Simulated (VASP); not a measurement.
# Hf5S3 (P6/mmm) in VASP: notebook, part 3 of 3

VASP 6.6.1. Earlier steps stand in the parts before.

### 5 Single point, PBE

This run uses another cell than the first one, of 35.28 Å³/atom.

INCAR reads:

```
SYSTEM = Hf5S3
PREC     = Accurate       ! precision mode
ENCUT    = 500            ! plane-wave cutoff, eV
EDIFF    = 1E-6           ! SCF threshold, eV
ISMEAR   = 0              ! smearing method
SIGMA    = 0.2            ! smearing width, eV
LREAL    = .FALSE.        ! projectors in reciprocal space
LASPH    = .TRUE.         ! aspherical terms in the spheres
NELM     = 120            ! most SCF steps
ALGO     = Normal         ! electronic algorithm
ISIF     = 2              ! what is computed and relaxed
LWAVE    = .FALSE.        ! write WAVECAR
LCHARG   = .FALSE.        ! write CHGCAR
GGA      = PE             ! functional
NBANDS   = 44             ! bands
GGA_COMPAT= .FALSE.
```

KPOINTS reads:

```
regular mesh
0
G
  3 3 3
  0 0 0
```

POSCAR reads:

```
Hf5S3
1.0
    8.1669703978     -0.0000000037      0.0000000000
   -4.0834851957      7.0728038383      0.0000000000
    0.0000000000      0.0000000000      4.8857894295
Hf S
5 3
Direct
    0.3333333333      0.6666666667      0.0000000000
    0.6666666667      0.3333333333      0.0000000000
    0.5000000000      0.0000000000      0.5000000000
    0.0000000000      0.5000000000      0.5000000000
    0.5000000000      0.5000000000      0.5000000000
    0.5000000000      0.0000000000      0.0000000000
    0.0000000000      0.5000000000      0.0000000000
    0.5000000000      0.5000000000      0.0000000000
```

Potentials or basis: VASP PAW PBE potentials, release 64 (Hf_pv, S).

The run is started by

```sh
> cat potpaw_PBE.64/Hf_pv/POTCAR potpaw_PBE.64/S/POTCAR > POTCAR
> mpirun -np 1 vasp_std > vasp.out
```

OUTCAR:

```text
SYSTEM = Hf5S3
   PREC = Accurate
   ENCUT = 500
   EDIFF = 1E-6
   ISMEAR = 0
   LREAL = .FALSE.
   LASPH = .TRUE.
   NELM = 120
   ISIF = 2
   GGA = PE

 ion  position               nearest neighbor table
   1  0.333  0.667  0.000-   7 2.36   6 2.36   8 2.36   4 3.39   4 3.39   3 3.39   3 3.39   5 3.39
                             5 3.39
   2  0.667  0.333  0.000-   7 2.36   6 2.36   8 2.36   4 3.39   4 3.39   3 3.39   3 3.39   5 3.39
                             5 3.39
   3  0.500  0.000  0.500-   6 2.44   6 2.44   1 3.39   1 3.39   2 3.39   2 3.39
   4  0.000  0.500  0.500-   7 2.44   7 2.44   1 3.39   1 3.39   2 3.39   2 3.39
   5  0.500  0.500  0.500-   8 2.44   8 2.44   1 3.39   1 3.39   2 3.39   2 3.39
   6  0.500  0.000  0.000-   1 2.36   2 2.36   3 2.44   3 2.44
   7  0.000  0.500  0.000-   1 2.36   2 2.36   4 2.44   4 2.44
   8  0.500  0.500  0.000-   1 2.36   2 2.36   5 2.44   5 2.44

  LATTYP: Found a hexagonal cell.
 ALAT       =     8.1669703978
 C/A-ratio  =     0.5982376807

  Lattice vectors:

 A1 = (   8.1669703978,  -0.0000000037,   0.0000000000)
 A2 = (  -4.0834851957,   7.0728038383,   0.0000000000)
 A3 = (   0.0000000000,   0.0000000000,   4.8857894295)

Analysis of symmetry for initial positions (statically):
=====================================================================
 Subroutine PRICEL returns:
 Original cell was already a primitive cell.

 Routine SETGRP: Setting up the symmetry group for a
 hexagonal supercell.

 Subroutine GETGRP returns: Found 24 space group operations
 (whereof 24 operations were pure point group operations)
 out of a pool of 24 trial point group operations.

The static configuration has the point symmetry D_6h.

Analysis of symmetry for dynamics (positions and initial velocities):
=====================================================================
 Subroutine PRICEL returns:
 Original cell was already a primitive cell.

 Routine SETGRP: Setting up the symmetry group for a
 hexagonal supercell.

 Subroutine GETGRP returns: Found 24 space group operations
 (whereof 24 operations were pure point group operations)
 out of a pool of 24 trial point group operations.

The dynamic configuration has the point symmetry D_6h.

 Subroutine INISYM returns: Found 24 space group operations
 (whereof 24 operations are pure point group operations),
 and found     1 'primitive' translations

----------------------------------------------------------------------------------------

                                     Primitive cell

  volume of cell :     282.2197

  direct lattice vectors                    reciprocal lattice vectors
     8.166970398 -0.000000004  0.000000000     0.122444426  0.070693322  0.000000000
    -4.083485196  7.072803838  0.000000000     0.000000000  0.141386644  0.000000000
     0.000000000  0.000000000  4.885789429     0.000000000  0.000000000  0.204675215

  length of vectors
     8.166970398  8.166970398  4.885789429     0.141386644  0.141386644  0.204675215
[... 44 lines left out ...]
 ===========================================

 Found      6 irreducible k-points:

 Following reciprocal coordinates:
            Coordinates               Weight
  0.000000  0.000000  0.000000      1.000000
  0.333333 -0.000000  0.000000      6.000000
  0.333333  0.333333  0.000000      2.000000
  0.000000  0.000000  0.333333      2.000000
  0.333333 -0.000000  0.333333     12.000000
  0.333333  0.333333  0.333333      4.000000
   k-points           NKPTS =      6   k-points in BZ     NKDIM =      6   number of bands    NBANDS=     44
   number of dos      NEDOS =    301   number of ions     NIONS =      8
   total plane-waves  NPLWV = 129600
   dimension x,y,z NGX =    60 NGY =   60 NGZ =   36
   dimension x,y,z NGXF=   120 NGYF=  120 NGZF=   72
   ions per type =               5   3
   NGX,Y,Z   is equivalent  to a cutoff of  12.21, 12.21, 12.25 a.u.
   NGXF,Y,Z  is equivalent  to a cutoff of  24.43, 24.43, 24.50 a.u.
 SYSTEM =  Hf5S3
   PREC   = accura    normal or accurate (medium, high low for compatibility)
   ISTART =      0    job   : 0-new  1-cont  2-samecut
   ICHARG =      2    charge: 1-file 2-atom 10-const
   ISPIN  =      1    spin polarized calculation?
   LNONCOLLINEAR =      F non collinear calculations
   LSORBIT =      F    spin-orbit coupling
   LASPH  =      T    aspherical Exc in radial PAW
   ENCUT  =  500.0 eV  36.75 Ry    6.06 a.u.  14.89 14.89  8.91*2*pi/ulx,y,z
   NELM   =    120;   NELMIN=  2; NELMDL= -5     # of ELM steps
   EDIFF  = 0.1E-05   stopping-criterion for ELM
   LREAL  =      F    real-space projection
   EDIFFG = 0.1E-04   stopping-criterion for IOM
   NSW    =      0    number of steps for IOM
   IBRION =     -1    ionic relax: 0-MD 1-quasi-New 2-CG
   NFREE  =      0    steps in history (QN), initial steepest desc. (CG)
   ISIF   =      2    stress and relaxation
   ISYM   =      2    0-nonsym 1-usesym 2-fastsym
   POTIM  = 0.5000    time-step for ionic-motion
   TEBEG  =    0.0;   TEEND  =   0.0 temperature during run
   PSTRESS=    0.0 pullay stress
   NELECT =      68.0000    total number of electrons
   NUPDOWN=      -1.0000    fix difference up-down
   EMIN   =  10.00;   EMAX   =-10.00  energy-range for DOS
   EFERMI =   0.00;   METHOD = LEGACY
   ISMEAR =     0;   SIGMA  =   0.20  broadening in eV -4-tet -1-fermi 0-gaus
   EFERMI_NEDOS =   21; number of points for ismear=-14 and -15
   IALGO  =     38    algorithm
   IMIX   =      4    mixing-type and parameters
     AMIX     =   0.40;   BMIX     =  1.00
     AMIX_MAG =   1.60;   BMIX_MAG =  1.00
  volume/ion in A,a.u.               =      35.28       238.06
  Fermi-wavevector in a.u.,A,eV,Ry     =   1.018706  1.925074 14.119597  1.037761
  Thomas-Fermi vector in A             =   2.152178
   LORBIT       =      0    0 simple, 1 ext, 2 COOP (PROOUT), +10 PAW based schemes
   GGA     = PE    functional components
   LHFCALC =     F    Hartree Fock is set to
   AEXX    =    0.0000 exact exchange contribution
   IVDW    =     0    specifies the selected vdW correction
   LEPSILON=     F    determine dielectric tensor
   LRPA    =     F    only Hartree local field effects (RPA)
 non-spin polarized calculation
 Gauss-broadening in eV      SIGMA  =   0.20
  energy-cutoff  :      500.00
  volume of cell :      282.22
 maximum number of plane-waves:      7182
 NGX is ok and might be reduce to    60

 number of electron      68.0000003 magnetization

 Free energy of the ion-electron system (eV)
  ---------------------------------------------------
  ext. energy  EPLUGINS =         0.00000000
  ---------------------------------------------------
  free energy    TOTEN  =       -62.43684443 eV

  energy without entropy =      -62.26452231  energy(sigma->0) =      -62.35068337

 E-fermi :   1.8435     XC(G=0):  -7.8063

 val. band max:        1.8073339818   @ k =   0.3333   0.3333   0.0000
 cond. band min:       1.8759957693   @ k =   0.0000   0.0000   0.3333
 fundamental gap:      0.0686617876
 Fermi energy:         1.8434709644

 k-point     1 :       0.0000    0.0000    0.0000
  band No.  band energies     occupation
      1     -30.0505      2.00000
      2     -30.0505      2.00000
      3     -30.0396      2.00000
      4     -29.9247      2.00000
      5     -29.9081      2.00000
      6     -29.9081      2.00000
[... 271 lines left out ...]
     43       3.9420      0.00000
     44       3.9684      0.00000

------------------------ aborting loop because EDIFF is reached ----------------------------------------

  FORCE on cell =-STRESS in cart. coord.  units (eV):
  Direction    XX          YY          ZZ          XY          YZ          ZX
  --------------------------------------------------------------------------------------
  -------------------------------------------------------------------------------------
  Total       -0.1696300     -0.1696300     -0.7770999      0.0000000      0.0000000      0.0000000
  in kB       -0.9629992     -0.9629992     -4.4116401      0.0000000      0.0000000      0.0000000
  external PRESSURE =      -2.1125462 kB  Pullay stress =       0.0000000 kB

 VOLUME and BASIS-vectors are now :
 -----------------------------------------------------------------------------
  energy-cutoff  :      500.00
  volume of cell :      282.22
      direct lattice vectors                 reciprocal lattice vectors
     8.166970398 -0.000000004  0.000000000     0.122444426  0.070693322  0.000000000
    -4.083485196  7.072803838  0.000000000     0.000000000  0.141386644  0.000000000
     0.000000000  0.000000000  4.885789429     0.000000000  0.000000000  0.204675215

 POSITION                                       TOTAL-FORCE (eV/Angst)
 -----------------------------------------------------------------------------------
      0.00000      4.71520      0.00000        -0.000000     -0.000000      0.000000
      4.08349      2.35760      0.00000         0.000000      0.000000     -0.000000
      4.08349     -0.00000      2.44289        -0.000000     -0.000000     -0.000000
     -2.04174      3.53640      2.44289        -0.000000     -0.000000     -0.000000
      2.04174      3.53640      2.44289        -0.000000     -0.000000     -0.000000
      4.08349     -0.00000      0.00000        -0.000000     -0.000000     -0.000000
     -2.04174      3.53640      0.00000        -0.000000     -0.000000     -0.000000
      2.04174      3.53640      0.00000        -0.000000     -0.000000     -0.000000
 -----------------------------------------------------------------------------------
    total drift:                                0.000000      0.000000     -0.000000

  FREE ENERGIE OF THE ION-ELECTRON SYSTEM (eV)
  ---------------------------------------------------
  free  energy   TOTEN  =       -62.4368444278 eV

  energy  without entropy=      -62.2645223112  energy(sigma->0) =      -62.35068337
```

Run time: 3 min. Hardware: 1 thread of Intel Xeon 8259CL, shared host; peak memory 0.36 GiB.

What came out:

```
Free energy            : -62.4368 eV
Pressure               : -0.2 GPa
Band gap on the k mesh : zero (bands 34 and 35 overlap by 0.55 eV)
```

Caveat: the k points lie up to 0.43 Å⁻¹ apart, too coarse for converged energies and pressures of a metal; spin-orbit coupling is left out, which moves the levels of the heavy elements.

### 6 Summary

```tsv
cell	k mesh	gap on the mesh (eV)	pressure (GPa)	largest force (eV/Å)
a = 5.094, b = 5.094, c = 9.046 Å, angles 90.0, 90.0, 120.0°, 8 atoms, atomic positions A	3 × 3 × 3	none	-0.1	0.07
a = 4.921, b = 4.921, c = 7.798 Å, angles 90.0, 90.0, 120.0°, 8 atoms, atomic positions B	4 × 4 × 2	none	-0.5	0.03
a = 6.295, b = 6.295, c = 5.080 Å, angles 90.0, 90.0, 120.0°, 8 atoms, atomic positions C	4 × 4 × 3	none	-0.2	-
a = 8.167, b = 8.167, c = 4.886 Å, angles 90.0, 90.0, 120.0°, 8 atoms, atomic positions D	3 × 3 × 3	none	-0.2	-
```

Alike in all rows: task single point; level PBE; potentials or basis VASP PAW PBE potentials, release 64 (Hf_pv, S); no spin polarisation; cutoff (eV) 500; smearing gaussian 0.2 eV.

Caveats: all runs use coarse meshes; spin-orbit coupling is left out, which moves the levels of the heavy elements.

Absolute energies hang on the potentials; compare differences alone.

The gap in the log of VASP goes by the Fermi energy; the results here count the filled bands.